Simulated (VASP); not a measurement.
# YI (P-3m1) in VASP: single point with LDA

Aim: the single point of YI with LDA.

All numbers are computed with VASP 6.6.1; they aren't measurements. Logs are shortened: lines on timing, memory, paths and dates and some standing lists are left out, and cuts for length are marked.

**1. The cell of the first run**

Symmetry: P-3m1, No. 164, trigonal system. The conventional cell has a = 3.956 Å, b = 3.956 Å, c = 11.079 Å, α = 90.00°, β = 90.00°, γ = 120.00°. Within 4.1 Å of Y (site symmetry 3m) lie 3 I at 3.13 Å and 9 Y at 3.62 to 3.96 Å. I (site symmetry 3m) has 3 Y at 3.13 Å and 6 I at 3.96 Å within 4.1 Å.

**2. Single point, LDA, collinear spin**

INCAR

```
PREC = Accurate
ENCUT = 520
EDIFF = 1E-7
ISMEAR = -1
SIGMA = 0.05
LREAL = F
LASPH = T
NELM = 150
ALGO = Normal
ISIF = 2
LWAVE = F
LCHARG = F
ISPIN = 2
MAGMOM = 0.455 0.455 0 0
LORBIT = 11
NUPDOWN = 0.91
LMAXMIX = 4
NBANDS = 30
```

KPOINTS

```
regular mesh
0
Gamma
  7 7 3
```

POSCAR

```
YI
1.0
    3.9559735753      0.0000000000      0.0000000000
   -1.9779867876      3.4259736129      0.0000000000
    0.0000000000      0.0000000000     11.0794760000
Y I
2 2
Direct
    0.6666666667      0.3333333333      0.6267270000
    0.3333333333      0.6666666667      0.3732730000
    0.3333333333      0.6666666667      0.8199750000
    0.6666666667      0.3333333333      0.1800250000
```

Potentials or basis: VASP PAW LDA potentials, release 64 (Y_sv, I).

Launch:

```sh
$ cat potpaw_LDA.64/Y_sv/POTCAR potpaw_LDA.64/I/POTCAR > POTCAR
$ mpirun -np 1 vasp_std > vasp.out
```

OUTCAR:

```text
PREC = Accurate
   ENCUT = 520
   EDIFF = 1E-7
   ISMEAR = -1
   LREAL = F
   LASPH = T
   NELM = 150
   ISIF = 2
   ISPIN = 2
   LORBIT = 11
   NUPDOWN = 0.91

 ion  position               nearest neighbor table
   1  0.667  0.333  0.627-   3 3.13   3 3.13   3 3.13   2 3.62   2 3.62   2 3.62
   2  0.333  0.667  0.373-   4 3.13   4 3.13   4 3.13   1 3.62   1 3.62   1 3.62
   3  0.333  0.667  0.820-   1 3.13   1 3.13   1 3.13
   4  0.667  0.333  0.180-   2 3.13   2 3.13   2 3.13

  LATTYP: Found a hexagonal cell.
 ALAT       =     3.9559735753
 C/A-ratio  =     2.8006951485

  Lattice vectors:

 A1 = (   3.9559735753,   0.0000000000,   0.0000000000)
 A2 = (  -1.9779867876,   3.4259736129,   0.0000000000)
 A3 = (   0.0000000000,   0.0000000000,  11.0794760000)

Analysis of symmetry for initial positions (statically):
=====================================================================
 Subroutine PRICEL returns:
 Original cell was already a primitive cell.

 Routine SETGRP: Setting up the symmetry group for a
 hexagonal supercell.

 Subroutine GETGRP returns: Found 12 space group operations
 (whereof 12 operations were pure point group operations)
 out of a pool of 24 trial point group operations.

The static configuration has the point symmetry D_3d.

Analysis of symmetry for dynamics (positions and initial velocities):
=====================================================================
 Subroutine PRICEL returns:
 Original cell was already a primitive cell.

 Routine SETGRP: Setting up the symmetry group for a
 hexagonal supercell.

 Subroutine GETGRP returns: Found 12 space group operations
 (whereof 12 operations were pure point group operations)
 out of a pool of 24 trial point group operations.

The dynamic configuration has the point symmetry D_3d.

Analysis of structural, dynamic, and magnetic symmetry:
=====================================================================
 Subroutine PRICEL returns:
 Original cell was already a primitive cell.

 Routine SETGRP: Setting up the symmetry group for a
 hexagonal supercell.

 Subroutine GETGRP returns: Found 12 space group operations
 (whereof 12 operations were pure point group operations)
 out of a pool of 24 trial point group operations.

The overall configuration has the point symmetry D_3d.

 Subroutine INISYM returns: Found 12 space group operations
 (whereof 12 operations are pure point group operations),
 and found     1 'primitive' translations

----------------------------------------------------------------------------------------

                                     Primitive cell

  volume of cell :     150.1608

  direct lattice vectors                    reciprocal lattice vectors
     3.955973575  0.000000000  0.000000000     0.252782275  0.145943914  0.000000000
    -1.977986788  3.425973613  0.000000000     0.000000000  0.291887829  0.000000000
     0.000000000  0.000000000 11.079476000     0.000000000  0.000000000  0.090256976

  length of vectors
     3.955973575  3.955973575 11.079476000     0.291887829  0.291887829  0.090256976

  position of ions in fractional coordinates (direct lattice)
     0.666666667  0.333333333  0.626727000
     0.333333333  0.666666667  0.373273000
     0.333333333  0.666666667  0.819975000
     0.666666667  0.333333333  0.180025000

  ion indices of the primitive-cell ions
   primitive index   ion index
                 1           1
                 2           2
                 3           3
                 4           4

----------------------------------------------------------------------------------------

 KPOINTS: regular mesh

Automatic generation of k-mesh.
 Grid dimensions read from file:
 generate k-points for:    7    7    3

 Generating k-lattice:

  Cartesian coordinates                     Fractional coordinates (reciprocal lattice)
     0.036111754  0.020849131  0.000000000     0.142857143  0.000000000  0.000000000
     0.000000000  0.041698261  0.000000000     0.000000000  0.142857143  0.000000000
     0.000000000  0.000000000  0.030085659     0.000000000  0.000000000  0.333333333

  Length of vectors
     0.041698261  0.041698261  0.030085659

  Shift w.r.t. Gamma in fractional coordinates (k-lattice)
     0.000000000  0.000000000  0.000000000

 Subroutine IBZKPT returns following result:
 ===========================================

 Found     20 irreducible k-points:

 Following reciprocal coordinates:
            Coordinates               Weight
  0.000000  0.000000  0.000000      1.000000
  0.142857  0.000000  0.000000      6.000000
  0.285714 -0.000000  0.000000      6.000000
  0.428571  0.000000  0.000000      6.000000
  0.142857  0.142857  0.000000      6.000000
  0.285714  0.142857  0.000000     12.000000
[... 12 lines left out ...]
  0.428571  0.142857  0.333333     12.000000
  0.285714  0.285714  0.333333     12.000000
   k-points           NKPTS =     20   k-points in BZ     NKDIM =     20   number of bands    NBANDS=     30
   number of dos      NEDOS =    301   number of ions     NIONS =      4
   total plane-waves  NPLWV =  75600
   dimension x,y,z NGX =    30 NGY =   30 NGZ =   84
   dimension x,y,z NGXF=    60 NGYF=   60 NGZF=  168
   ions per type =               2   2
   NGX,Y,Z   is equivalent  to a cutoff of  12.61, 12.61, 12.60 a.u.
   NGXF,Y,Z  is equivalent  to a cutoff of  25.21, 25.21, 25.21 a.u.
 SYSTEM =  unknown system
   PREC   = accura    normal or accurate (medium, high low for compatibility)
   ISTART =      0    job   : 0-new  1-cont  2-samecut
   ICHARG =      2    charge: 1-file 2-atom 10-const
   ISPIN  =      2    spin polarized calculation?
   LNONCOLLINEAR =      F non collinear calculations
   LSORBIT =      F    spin-orbit coupling
   LASPH  =      T    aspherical Exc in radial PAW
   ENCUT  =  520.0 eV  38.22 Ry    6.18 a.u.   7.36  7.36 20.60*2*pi/ulx,y,z
   NELM   =    150;   NELMIN=  2; NELMDL= -5     # of ELM steps
   EDIFF  = 0.1E-06   stopping-criterion for ELM
   LREAL  =      F    real-space projection
   EDIFFG = 0.1E-05   stopping-criterion for IOM
   NSW    =      0    number of steps for IOM
   IBRION =     -1    ionic relax: 0-MD 1-quasi-New 2-CG
   NFREE  =      0    steps in history (QN), initial steepest desc. (CG)
   ISIF   =      2    stress and relaxation
   ISYM   =      2    0-nonsym 1-usesym 2-fastsym
   POTIM  = 0.5000    time-step for ionic-motion
   TEBEG  =    0.0;   TEEND  =   0.0 temperature during run
   PSTRESS=    0.0 pullay stress
   NELECT =      36.0000    total number of electrons
   NUPDOWN=       0.9100    fix difference up-down
   EMIN   =  10.00;   EMAX   =-10.00  energy-range for DOS
   EFERMI =   0.00;   METHOD = LEGACY
   ISMEAR =    -1;   SIGMA  =   0.05  broadening in eV -4-tet -1-fermi 0-gaus
   EFERMI_NEDOS =   21; number of points for ismear=-14 and -15
   IALGO  =     38    algorithm
   IMIX   =      4    mixing-type and parameters
     AMIX     =   0.40;   BMIX     =  1.00
     AMIX_MAG =   1.60;   BMIX_MAG =  1.00
  volume/ion in A,a.u.               =      37.54       253.33
  Fermi-wavevector in a.u.,A,eV,Ry     =   1.017006  1.921862 14.072519  1.034301
  Thomas-Fermi vector in A             =   2.150382
   LORBIT       =     11    0 simple, 1 ext, 2 COOP (PROOUT), +10 PAW based schemes
   GGA     = CA    functional components
   LHFCALC =     F    Hartree Fock is set to
   AEXX    =    0.0000 exact exchange contribution
   IVDW    =     0    specifies the selected vdW correction
   LEPSILON=     F    determine dielectric tensor
   LRPA    =     F    only Hartree local field effects (RPA)
 spin polarized calculation
  energy-cutoff  :      520.00
  volume of cell :      150.16
 maximum number of plane-waves:      4103
 NGX is ok and might be reduce to    30

 number of electron      36.0000003 magnetization       0.9100000

 Free energy of the ion-electron system (eV)
  ---------------------------------------------------
  ext. energy  EPLUGINS =         0.00000000
  ---------------------------------------------------
  free energy    TOTEN  =       -21.29444502 eV

  energy without entropy =      -21.25839958  energy(sigma->0) =      -21.27642230

 E-fermi :   3.5642     XC(G=0):  -8.8830

 val. band max:        3.5609181419   @ k =   0.2857   0.1429   0.0000
 cond. band min:       3.5838136044   @ k =  -0.1429   0.4286   0.3333
 fundamental gap:      0.0228954625
 Fermi energy:         3.5709002072

 spin component 1

 k-point     1 :       0.0000    0.0000    0.0000
  band No.  band energies     occupation
      1     -39.3921      1.00000
      2     -39.3640      1.00000
      3     -19.6046      1.00000
      4     -19.4361      1.00000
      5     -19.4361      1.00000
      6     -19.3901      1.00000
[... 649 lines left out ...]
     29       8.6679      0.00000
     30       9.3488      0.00000
 Fermi energy:         3.5641972274

 spin component 2

 k-point     1 :       0.0000    0.0000    0.0000
  band No.  band energies     occupation
      1     -39.2881      1.00000
      2     -39.2608      1.00000
      3     -19.4625      1.00000
      4     -19.3162      1.00000
      5     -19.3162      1.00000
      6     -19.2717      1.00000
[... 649 lines left out ...]
     29       8.7991      0.00000
     30       9.5144      0.00000

------------------------ aborting loop because EDIFF is reached ----------------------------------------

  FORCE on cell =-STRESS in cart. coord.  units (eV):
  Direction    XX          YY          ZZ          XY          YZ          ZX
  --------------------------------------------------------------------------------------
  -------------------------------------------------------------------------------------
  Total       -2.9609411     -2.9609411     -2.8335062     -0.0000000      0.0000000     -0.0000000
  in kB      -31.5924811    -31.5924811    -30.2327833     -0.0000000      0.0000000     -0.0000000
  external PRESSURE =     -31.1392485 kB  Pullay stress =       0.0000000 kB

 VOLUME and BASIS-vectors are now :
 -----------------------------------------------------------------------------
  energy-cutoff  :      520.00
  volume of cell :      150.16
      direct lattice vectors                 reciprocal lattice vectors
     3.955973575  0.000000000  0.000000000     0.252782275  0.145943914  0.000000000
    -1.977986788  3.425973613  0.000000000     0.000000000  0.291887829  0.000000000
     0.000000000  0.000000000 11.079476000     0.000000000  0.000000000  0.090256976

 POSITION                                       TOTAL-FORCE (eV/Angst)
 -----------------------------------------------------------------------------------
      1.97799      1.14199      6.94381         0.000000      0.000000      0.252625
     -0.00000      2.28398      4.13567         0.000000      0.000000     -0.252625
     -0.00000      2.28398      9.08489        -0.000000      0.000000     -0.363462
      1.97799      1.14199      1.99458        -0.000000     -0.000000      0.363462
 -----------------------------------------------------------------------------------
    total drift:                               -0.000000      0.000000     -0.000000

  FREE ENERGIE OF THE ION-ELECTRON SYSTEM (eV)
  ---------------------------------------------------
  free  energy   TOTEN  =       -21.2944450186 eV

  energy  without entropy=      -21.2583995794  energy(sigma->0) =      -21.27642230

 total charge

# of ion       s       p       d       f       tot
--------------------------------------------------
    1        2.214   6.250   0.879   0.017   9.361
    2        2.214   6.250   0.879   0.017   9.361
    3        1.513   2.791   0.022   0.000   4.326
    4        1.513   2.791   0.022   0.000   4.326
--------------------------------------------------
tot          7.455  18.081   1.802   0.035  27.373

 magnetization (x)

# of ion       s       p       d       f       tot
--------------------------------------------------
    1        0.009   0.037   0.212   0.001   0.259
    2        0.009   0.037   0.212   0.001   0.259
    3       -0.000   0.006   0.002   0.000   0.008
    4       -0.000   0.006   0.002   0.000   0.008
--------------------------------------------------
tot          0.018   0.085   0.427   0.003   0.533
```

Run time: 4.2 min. Hardware: 1 thread of Intel Xeon 8481C, shared host; peak memory 0.33 GiB.

Results:

```yaml
Free_energy: -21.2944 eV
Pressure: -3.1 GPa
Largest_force: 0.363 eV/Å
Net_moment: 0.91 μB per cell
Site_moments: Y +0.26; I +0.01 μB
Valence_electrons_inside_the_program's_atomic_spheres: Y 9.36; I 4.33
```

Forces on the atoms (eV/Å):
```
Y    0.000  0.000  0.253
Y    0.000  0.000 -0.253
I    0.000  0.000 -0.363
I    0.000  0.000  0.363
```

Stress tensor (GPa, compression positive):
```
-3.16  0.00  0.00
 0.00 -3.16  0.00
 0.00  0.00 -3.02
```

Caveat: the cell stands under tension; spin-orbit coupling is left out, which moves the levels of the heavy elements; the total moment is fixed, so each spin has its own Fermi level and the state may be an excited one.
